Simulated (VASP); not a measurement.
Set up this calculation in VASP 6.6.1, as the native input.

- Task: relaxation of cell and atoms
- Functional: PBEsol
- Potentials or basis: VASP PAW PBE potentials, release 64 (Na_pv)
- Cutoff: 600 eV
- k mesh: 8 × 8 × 3
- Occupations: fermi-dirac, width 0.05 eV
- Spin: no spin polarisation
- Target pressure: 5 GPa
- Dipole correction: no
- Further INCAR settings: ALGO = Fast; EDIFF = 1e-06; IBRION = 2; EDIFFG = -0.01; NSW = 60; ISIF = 3

The structure of Na lies in POSCAR:

```
Na
1.0
    3.7003831212      0.0000000000      0.0000000000
   -1.8501915606      3.2046257867      0.0000000000
    0.0000000000      0.0000000000     12.5373215400
Na
4
Direct
    0.6666666667      0.3333333333      0.7500000000
    0.0000000000      0.0000000000      0.5000000000
    0.3333333333      0.6666666667      0.2500000000
    0.0000000000      0.0000000000      0.0000000000
```

This isn't the form of Na at room conditions, which is bcc.

These files were run (other wordings do the same):

INCAR

```
PREC = Accurate ; ENCUT = 600
EDIFF = 1E-6 ; ISMEAR = -1
SIGMA = 0.05 ; LREAL = False
LASPH = True ; NELM = 100
ALGO = Fast ; ISIF = 3
LWAVE = False ; LCHARG = False
GGA = PS ; IBRION = 2
NSW = 60 ; EDIFFG = -0.01
PSTRESS = 50.0
```

KPOINTS

```
regular mesh
0
Gamma
  8 8 3
```

Potentials or basis: VASP PAW PBE potentials, release 64 (Na_pv).

Run with:

```console
$ cat potpaw_PBE.64/Na_pv/POTCAR > POTCAR
$ mpirun -np 1 vasp_std > vasp.out
```

Results of the run:

```yaml
Relaxed_volume: 25.88 Å³/atom
Relaxed_cell: a = 3.342 Å, b = 3.342 Å, c = 10.702 Å, α = 90.00°, β = 90.00°, γ = 120.00°
Space_group_after_relaxing_to_0.1_Å: P6_3/mmc (No. 194)
Energy_change_on_relaxing_the_run_minimises_the_enthalpy: +119.2 meV/atom
Ionic_steps: 8
Pressure_after_relaxing: 5.0 GPa
Band_gap_on_the_k_mesh: zero (bands 14 and 15 overlap by 4.00 eV)
```

Caveat: the cell is relaxed towards a set pressure, so the run minimises the enthalpy, not the energy; the volume moved by over 15 % at a fixed basis, so the end points are rough; the PAW data sets were made with another functional, which shifts forces and pressure a little.

It took 14 min on 1 thread of Intel Xeon 8259CL, with other jobs on the host, peak memory 0.27 GiB.
